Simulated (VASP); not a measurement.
# CdGa (F-43m) in VASP: notebook, part 2 of 2

VASP 6.6.1.

## Step 3: Relaxation of cell and atoms, PBE

This run uses another cell than the first one, of 23.14 Å³/atom.

INCAR

```
  PREC = Accurate
  ENCUT = 600
  EDIFF = 1E-7
  ISMEAR = 0
  SIGMA = 0.1
  LREAL = F
  LASPH = T
  NELM = 60
  ALGO = Normal
  ISIF = 3
  LWAVE = F
  LCHARG = F
  GGA = PE
  IBRION = 2
  NSW = 90
  EDIFFG = -0.04
```

KPOINTS

```
Automatic mesh
0
Gamma
  6 6 6
```

POSCAR

```
CdGa
1.0
    0.0000000000      2.8496385273      2.8496385273
    2.8496385273      0.0000000000      2.8496385273
    2.8496385273      2.8496385273      0.0000000000
Cd Ga
1 1
Direct
    0.0000000000      0.0000000000      0.0000000000
    0.7500000000      0.7500000000      0.7500000000
```

Potentials or basis: VASP PAW PBE potentials, release 64 (Cd, Ga_d).

Started as:

```bash
> cat potpaw_PBE.64/Cd/POTCAR potpaw_PBE.64/Ga_d/POTCAR > POTCAR
> mpirun -np 1 vasp_std > vasp.out
```

OUTCAR:

```text
PREC = Accurate
   ENCUT = 600
   EDIFF = 1E-7
   ISMEAR = 0
   LREAL = F
   LASPH = T
   NELM = 60
   ISIF = 3
   GGA = PE
   IBRION = 2
   NSW = 90
   EDIFFG = -0.04

 ion  position               nearest neighbor table
   1  0.000  0.000  0.000-   2 2.47   2 2.47   2 2.47   2 2.47
   2  0.750  0.750  0.750-   1 2.47   1 2.47   1 2.47   1 2.47

  LATTYP: Found a face centered cubic cell.
 ALAT       =     5.6992770546

  Lattice vectors:

 A1 = (   0.0000000000,   2.8496385273,   2.8496385273)
 A2 = (   2.8496385273,   0.0000000000,   2.8496385273)
 A3 = (   2.8496385273,   2.8496385273,   0.0000000000)

Analysis of symmetry for initial positions (statically):
=====================================================================
 Subroutine PRICEL returns:
 Original cell was already a primitive cell.

 Routine SETGRP: Setting up the symmetry group for a
 face centered cubic supercell.

 Subroutine GETGRP returns: Found 24 space group operations
 (whereof 24 operations were pure point group operations)
 out of a pool of 48 trial point group operations.

The static configuration has the point symmetry T_d .

Analysis of symmetry for dynamics (positions and initial velocities):
=====================================================================
 Subroutine PRICEL returns:
 Original cell was already a primitive cell.

 Routine SETGRP: Setting up the symmetry group for a
 face centered cubic supercell.

 Subroutine GETGRP returns: Found 24 space group operations
 (whereof 24 operations were pure point group operations)
 out of a pool of 48 trial point group operations.

The dynamic configuration has the point symmetry T_d .

 Subroutine INISYM returns: Found 24 space group operations
 (whereof 24 operations are pure point group operations),
 and found     1 'primitive' translations

----------------------------------------------------------------------------------------

                                     Primitive cell

  volume of cell :      46.2806

  direct lattice vectors                    reciprocal lattice vectors
     0.000000000  2.849638527  2.849638527    -0.175460851  0.175460851  0.175460851
     2.849638527  0.000000000  2.849638527     0.175460851 -0.175460851  0.175460851
     2.849638527  2.849638527  0.000000000     0.175460851  0.175460851 -0.175460851

  length of vectors
     4.029997453  4.029997453  4.029997453     0.303907108  0.303907108  0.303907108

  position of ions in fractional coordinates (direct lattice)
     0.000000000  0.000000000  0.000000000
     0.750000000  0.750000000  0.750000000

  ion indices of the primitive-cell ions
   primitive index   ion index
                 1           1
                 2           2

----------------------------------------------------------------------------------------

 KPOINTS: Automatic mesh

Automatic generation of k-mesh.
 Grid dimensions read from file:
 generate k-points for:    6    6    6

 Generating k-lattice:

  Cartesian coordinates                     Fractional coordinates (reciprocal lattice)
    -0.029243475  0.029243475  0.029243475     0.166666667  0.000000000  0.000000000
     0.029243475 -0.029243475  0.029243475     0.000000000  0.166666667  0.000000000
     0.029243475  0.029243475 -0.029243475     0.000000000  0.000000000  0.166666667

  Length of vectors
     0.050651185  0.050651185  0.050651185

  Shift w.r.t. Gamma in fractional coordinates (k-lattice)
     0.000000000  0.000000000  0.000000000

 Subroutine IBZKPT returns following result:
 ===========================================

 Found     16 irreducible k-points:

 Following reciprocal coordinates:
            Coordinates               Weight
  0.000000  0.000000  0.000000      1.000000
  0.166667  0.000000  0.000000      8.000000
  0.333333  0.000000  0.000000      8.000000
  0.500000  0.000000  0.000000      4.000000
  0.166667  0.166667  0.000000      6.000000
  0.333333  0.166667  0.000000     24.000000
[... 8 lines left out ...]
 -0.333333  0.333333  0.166667     24.000000
 -0.333333  0.500000  0.166667     12.000000
   k-points           NKPTS =     16   k-points in BZ     NKDIM =     16   number of bands    NBANDS=     16
   number of dos      NEDOS =    301   number of ions     NIONS =      2
   total plane-waves  NPLWV =  32768
   dimension x,y,z NGX =    32 NGY =   32 NGZ =   32
   dimension x,y,z NGXF=    64 NGYF=   64 NGZF=   64
   ions per type =               1   1
   NGX,Y,Z   is equivalent  to a cutoff of  13.20, 13.20, 13.20 a.u.
   NGXF,Y,Z  is equivalent  to a cutoff of  26.40, 26.40, 26.40 a.u.
 SYSTEM =  unknown system
   PREC   = accura    normal or accurate (medium, high low for compatibility)
   ISTART =      0    job   : 0-new  1-cont  2-samecut
   ICHARG =      2    charge: 1-file 2-atom 10-const
   ISPIN  =      1    spin polarized calculation?
   LNONCOLLINEAR =      F non collinear calculations
   LSORBIT =      F    spin-orbit coupling
   LASPH  =      T    aspherical Exc in radial PAW
   ENCUT  =  600.0 eV  44.10 Ry    6.64 a.u.   8.05  8.05  8.05*2*pi/ulx,y,z
   NELM   =     60;   NELMIN=  2; NELMDL= -5     # of ELM steps
   EDIFF  = 0.1E-06   stopping-criterion for ELM
   LREAL  =      F    real-space projection
   EDIFFG = -.4E-01   stopping-criterion for IOM
   NSW    =     90    number of steps for IOM
   IBRION =      2    ionic relax: 0-MD 1-quasi-New 2-CG
   NFREE  =      1    steps in history (QN), initial steepest desc. (CG)
   ISIF   =      3    stress and relaxation
   ISYM   =      2    0-nonsym 1-usesym 2-fastsym
   POTIM  = 0.5000    time-step for ionic-motion
   TEBEG  =    0.0;   TEEND  =   0.0 temperature during run
   PSTRESS=    0.0 pullay stress
   NELECT =      25.0000    total number of electrons
   NUPDOWN=      -1.0000    fix difference up-down
   EMIN   =  10.00;   EMAX   =-10.00  energy-range for DOS
   EFERMI =   0.00;   METHOD = LEGACY
   ISMEAR =     0;   SIGMA  =   0.10  broadening in eV -4-tet -1-fermi 0-gaus
   EFERMI_NEDOS =   21; number of points for ismear=-14 and -15
   IALGO  =     38    algorithm
   IMIX   =      4    mixing-type and parameters
     AMIX     =   0.40;   BMIX     =  1.00
     AMIX_MAG =   1.60;   BMIX_MAG =  1.00
  volume/ion in A,a.u.               =      23.14       156.16
  Fermi-wavevector in a.u.,A,eV,Ry     =   1.333281  2.519536 24.186241  1.777639
  Thomas-Fermi vector in A             =   2.462151
   LORBIT       =      0    0 simple, 1 ext, 2 COOP (PROOUT), +10 PAW based schemes
   GGA     = PE    functional components
   LHFCALC =     F    Hartree Fock is set to
   AEXX    =    0.0000 exact exchange contribution
   IVDW    =     0    specifies the selected vdW correction
   LEPSILON=     F    determine dielectric tensor
   LRPA    =     F    only Hartree local field effects (RPA)
 conjugate gradient relaxation of ions
 non-spin polarized calculation
 Gauss-broadening in eV      SIGMA  =   0.10
  energy-cutoff  :      600.00
  volume of cell :       46.28
 maximum number of plane-waves:      1572
   NGX = 17   NGY = 17   NGZ = 17

--------------------------------------- Ionic step        1  -------------------------------------------

 number of electron      25.0000001 magnetization

 Free energy of the ion-electron system (eV)
  ---------------------------------------------------
  ext. energy  EPLUGINS =         0.00000000
  ---------------------------------------------------
  free energy    TOTEN  =        -2.29310561 eV

  energy without entropy =       -2.28506687  energy(sigma->0) =       -2.28908624

 E-fermi :   3.0226     XC(G=0): -10.0697

 val. band max:        2.8970859267   @ k =   0.5000   0.5000   0.0000
 cond. band min:       3.0561057000   @ k =  -0.3333   0.1667   0.0000
 fundamental gap:      0.1590197733
 Fermi energy:         3.0226351920

 k-point     1 :       0.0000    0.0000    0.0000
  band No.  band energies     occupation
      1     -12.2742      2.00000
      2     -12.2742      2.00000
      3     -12.2742      2.00000
      4     -12.2261      2.00000
      5     -12.2261      2.00000
      6      -6.5864      2.00000
[... 8 lines left out ...]
     15       8.5847      0.00000
     16       9.2257      0.00000
[... 352 lines left out ...]
  energy  without entropy=       -2.8330664075  energy(sigma->0) =       -2.83653432

--------------------------------------- Ionic step        3  -------------------------------------------

 number of electron      25.0000010 magnetization

 Free energy of the ion-electron system (eV)
  ---------------------------------------------------
  ext. energy  EPLUGINS =         0.00000000
  ---------------------------------------------------
  free energy    TOTEN  =        -2.84152569 eV

  energy without entropy =       -2.83443402  energy(sigma->0) =       -2.83797986

 E-fermi :   1.3120     XC(G=0):  -8.7677

 val. band max:        1.2966097089   @ k =  -0.3333   0.1667   0.0000
 cond. band min:       1.3842832066   @ k =   0.5000   0.5000   0.0000
 fundamental gap:      0.0876734977
 Fermi energy:         1.3119699993

 k-point     1 :       0.0000    0.0000    0.0000
  band No.  band energies     occupation
      1     -13.7667      2.00000
      2     -13.7667      2.00000
      3     -13.7667      2.00000
      4     -13.7413      2.00000
      5     -13.7413      2.00000
      6      -7.5699      2.00000
[... 8 lines left out ...]
     15       4.7304      0.00000
     16       6.6024      0.00000
[... 312 lines left out ...]
  FREE ENERGIE OF THE ION-ELECTRON SYSTEM (eV)
  ---------------------------------------------------
  free  energy   TOTEN  =        -2.8415256911 eV

  energy  without entropy=       -2.8344340231  energy(sigma->0) =       -2.83797986

 reached required accuracy - stopping structural energy minimisation
```

Wall time 60 s (1 thread of Intel Xeon 8481C, shared host); peak memory 0.19 GiB.

What came out:

* Free energy: -2.8415 eV
* Relaxed volume: 30.66 Å³/atom
* Relaxed cell: a = 4.426 Å, b = 4.426 Å, c = 4.426 Å, α = 60.00°, β = 60.00°, γ = 60.00°
* Space group after relaxing (to 0.1 Å): F-43m (No. 216)
* Energy gained by relaxing: 274.2 meV/atom
* Ionic steps: 3
* Pressure after relaxing: 0.1 GPa
* Band gap on the k mesh: zero (an odd number of electrons rules out a gap without spin polarisation)

The path:
| step | energy change (eV) | largest force (eV/Å) | pressure (GPa) | volume (Å³) |
| --- | --- | --- | --- | --- |
| 1 | 0.0000 | 0.0000 | 15.25 | 46.28 |
| 2 | -0.5469 | 0.0000 | -0.45 | 62.65 |
| 3 | -0.5484 | 0.0000 | 0.11 | 61.32 |

Final structure:
```
CELL_PARAMETERS angstrom
0.00000 3.12983 3.12983
3.12983 0.00000 3.12983
3.12983 3.12983 0.00000
ATOMIC_POSITIONS crystal
Cd 0.00000 0.00000 0.00000
Ga 0.75000 0.75000 0.75000
```

Levels at points of the mesh, in eV from the Fermi level:
| k point | band 8 | band 9 | band 10 | band 11 | band 12 | band 13 | band 14 | band 15 | band 16 |
| --- | --- | --- | --- | --- | --- | --- | --- | --- | --- |
| (0.00, 0.00, 0.00) | -8.88 | -8.70 | -8.70 | -8.12 | 3.17 | 3.17 | 3.17 | 3.42 | 5.29 |
| (0.50, 0.00, 0.00) | -8.83 | -8.69 | -8.69 | -5.99 | -3.50 | 1.78 | 1.78 | 3.39 | 6.03 |
| (0.50, 0.50, 0.00) | -8.73 | -8.73 | -8.67 | -5.13 | -3.49 | 0.07 | 0.07 | 3.03 | 3.47 |

Caveat: the volume moved by over 15 % at a fixed basis, so the end points are rough.

## Step 4: Single point, PBE

This run uses another cell than the first one, of 30.89 Å³/atom.

INCAR

```
PREC     = Accurate       # precision mode
ENCUT    = 520            # plane-wave cutoff, eV
EDIFF    = 1E-6           # SCF threshold, eV
ISMEAR   = 0              # smearing method
SIGMA    = 0.1            # smearing width, eV
LREAL    = F              # projectors in reciprocal space
LASPH    = T              # aspherical terms in the spheres
NELM     = 60             # most SCF steps
ALGO     = Fast           # electronic algorithm
ISIF     = 2              # what is computed and relaxed
LWAVE    = F              # write WAVECAR
LCHARG   = F              # write CHGCAR
GGA      = PE             # functional
NBANDS   = 20             # bands
```

KPOINTS

```
regular mesh
0
Gamma
  16 16 16
```

POSCAR

```
CdGa
1.0
    0.0000000000      3.1376364010      3.1376364010
    3.1376364010      0.0000000000      3.1376364010
    3.1376364010      3.1376364010      0.0000000000
Cd Ga
1 1
Direct
    0.0000000000      0.0000000000      0.0000000000
    0.2500000000      0.2500000000      0.2500000000
```

Started as:

```bash
> cat potpaw_PBE.64/Cd/POTCAR potpaw_PBE.64/Ga_d/POTCAR > POTCAR
> mpirun -np 1 vasp_std > vasp.out
```

Run time: 1.7 min. Hardware: 1 thread of Intel Xeon 8481C, shared host; peak memory 0.34 GiB.

It converged, with:

```
Free energy            : -2.8225 eV
Pressure               : 0.1 GPa
Band gap on the k mesh : zero (an odd number of electrons rules out a gap without spin polarisation)
```

Levels at points of the mesh, in eV from the Fermi level:
```csv
k point,band 10,band 11,band 12,band 13,band 14,band 15
"(0.00, 0.00, 0.00)",-8.62,-8.01,3.21,3.21,3.21,3.43
"(0.50, 0.00, 0.00)",-8.60,-5.91,-3.42,1.84,1.84,3.42
"(0.50, 0.50, 0.00)",-8.59,-5.06,-3.41,0.14,0.14,3.08
```

## Step 5: Summary

| task | cell | k mesh | cutoff (eV) | gap on the mesh (eV) | pressure (GPa) |
| --- | --- | --- | --- | --- | --- |
| single point | a = 4.421 Å, angles 60.0°, 2 atoms | 6 × 6 × 6 | 520 | none | 0.2 |
| relaxation of cell and atoms | relaxed from a = 4.030 Å, angles 60.0°, 2 atoms | 6 × 6 × 6 | 600 | none | 0.1 |
| single point | a = 4.437 Å, angles 60.0°, 2 atoms | 16 × 16 × 16 | 520 | none | 0.1 |

Alike in all rows: level PBE; potentials or basis VASP PAW PBE potentials, release 64 (Cd, Ga_d); no spin polarisation; smearing gaussian 0.1 eV.

Caveats: the volume moved by over 15 % at a fixed basis, so the end points are rough (at least some runs).

Total energies depend on the potentials used, so only differences within one code and one set of settings carry meaning.

The gap in the log of VASP goes by the Fermi energy; the results here count the filled bands.